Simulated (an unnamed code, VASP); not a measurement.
## Hf in VASP and in the unnamed code

File POSCAR:

```
Hf
1.0
    0.0000000000      2.2492138765      2.2492138765
    2.2492138765      0.0000000000      2.2492138765
    2.2492138765      2.2492138765      0.0000000000
Hf
1
Direct
    0.0000000000      0.0000000000      0.0000000000
```

The input INCAR.step1:

```
PREC     = Accurate       # precision mode
ENCUT    = 520            # plane-wave cutoff, eV
EDIFF    = 1E-5           # SCF threshold, eV
ISMEAR   = -1             # smearing method
SIGMA    = 0.05           # smearing width, eV
LREAL    = False          # projectors in reciprocal space
LASPH    = True           # aspherical terms in the spheres
NELM     = 60             # most SCF steps
ALGO     = Normal         # electronic algorithm
ISIF     = 2              # what is computed and relaxed
LWAVE    = True           # write WAVECAR
LCHARG   = False          # write CHGCAR
GGA      = PE             # functional
NBANDS   = 11             # bands
```

INCAR.step2

```
PREC     = Accurate       # precision mode
ENCUT    = 520            # plane-wave cutoff, eV
EDIFF    = 1E-7           # SCF threshold, eV
ISMEAR   = -1             # smearing method
SIGMA    = 0.05           # smearing width, eV
LREAL    = False          # projectors in reciprocal space
LASPH    = True           # aspherical terms in the spheres
NELM     = 60             # most SCF steps
ALGO     = Normal         # electronic algorithm
ISIF     = 2              # what is computed and relaxed
LWAVE    = False          # write WAVECAR
LCHARG   = False          # write CHGCAR
GGA      = PE             # functional
LHFCALC  = True           # exact exchange
HFSCREEN = 0.2079         # screening, 1/A
PRECFOCK = Normal       
ISTART   = 1            
NBANDS   = 11             # bands
```

The input KPOINTS:

```
regular mesh
0
Gamma
  6 6 6
```

input

```
crystal:
  lattice:
    - [0.0, 2.2492138765, 2.2492138765]
    - [2.2492138765, 0.0, 2.2492138765]
    - [2.2492138765, 2.2492138765, 0.0]
  atoms:
    - { symbol: Hf, position: [0.0, 0.0, 0.0] }
hamiltonian:
  xc: hse06
  pseudopotentials: { kind: paw }
kpoints:
  mp_grid: { grid: [6, 6, 6] }
scf:
  occupations: { method: fermi_dirac, width: 0.05 }
output:
  forces: true
  stress: true
  eigenvalues: true
  write_density: true
  write_potential: true
  elf: true
  volumetric_format: npy
```

Alike in both runs: task single point; functional HSE06; k mesh 6 × 6 × 6; occupations fermi-dirac, width 0.05 eV; no spin polarisation.

```csv
,VASP,unnamed code
version,VASP 6.6.1,unnamed code
potentials or method,"VASP PAW PBE potentials, release 64 (Hf_pv)",unnamed-code PAW
plane-wave cutoff (eV),520,420
valence electrons in the cell,10,26
```

```tsv
	VASP	unnamed code	unnamed code less VASP
gap on the k mesh at the Fermi level (eV)	none	none	-
pressure (GPa)	-1.3	0.6	+1.93
```

A gap of «none» marks a metal or a gap that the smearing closes. VASP's potentials hold 10 valence electrons a cell and the unnamed code's 26, so a difference there can come from the potentials and not from the codes.

The k mesh is coarse, so the values compare programs but aren't converged. Spin-orbit coupling is off throughout.

Cost of the runs:

|  | VASP | unnamed code |
| --- | --- | --- |
| wall time | not given | 14 s |
| run on | 1 core | 2 threads |
| processor | Intel Xeon 6975P-C (Granite Rapids) | AMD EPYC 7R13 (Zen 3) |
| GPUs | none | 1 NVIDIA H100 GPU |
| launch command | `mpirun -np 1 vasp_std > vasp.out` | not recorded |

Each run was timed once on a host shared with other jobs, which can slow it. A time includes anything else that the run computed. The unnamed code was a development build.
